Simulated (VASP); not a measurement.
Write the native input for VASP 6.6.1 that does the following.

```
Task                   : single point
Functional             : PBE
Potentials or basis    : VASP PAW PBE potentials, release 64 (Gd)
Cutoff                 : 520 eV
k mesh                 : 11 × 11 × 11
Occupations            : fermi-dirac, width 0.05 eV
Spin                   : collinear spin, ferromagnetic start
Starting moments       : [0.23] μB
Fixed moment           : 0 μB
Dipole correction      : no
Further INCAR settings : ALGO = Normal; EDIFF = 1e-06; NBANDS = 19
```

The structure of Gd lies in POSCAR:

```
Gd
1.0
    0.0000000000      2.5858190855      2.5858190855
    2.5858190855      0.0000000000      2.5858190855
    2.5858190855      2.5858190855      0.0000000000
Gd
1
Direct
    0.0000000000      0.0000000000      0.0000000000
```

This isn't the form of Gd at room conditions, which is hcp.

The input as run:

INCAR

```
  ALGO = Normal
  EDIFF = 1E-6
  ENCUT = 520
  GGA = PE
  ISIF = 2
  ISMEAR = -1
  ISPIN = 2
  LASPH = T
  LCHARG = F
  LMAXMIX = 6
  LORBIT = 11
  LREAL = F
  LWAVE = F
  MAGMOM = 0.23
  NBANDS = 19
  NELM = 150
  NUPDOWN = 0.0
  PREC = Accurate
  SIGMA = 0.05
```

KPOINTS

```
k-points
0
Gamma
  11 11 11
```

Potentials or basis: VASP PAW PBE potentials, release 64 (Gd).

Command:

```bash
$ cat potpaw_PBE.64/Gd/POTCAR > POTCAR
$ mpirun -np 1 vasp_std > vasp.out
```

Results of the run:

- Pressure: -0.2 GPa
- Net moment: 0.00 μB per cell
- Site moments: Gd +0.39 μB
- Valence electrons inside the program's atomic spheres: Gd 15.29

Caveat: the total moment is fixed, so each spin has its own Fermi level.

Wall time 86 s on 1 thread of AMD EPYC 9R45 96-Core Processor (Zen 5), with other jobs on the host, peak memory 0.19 GiB.
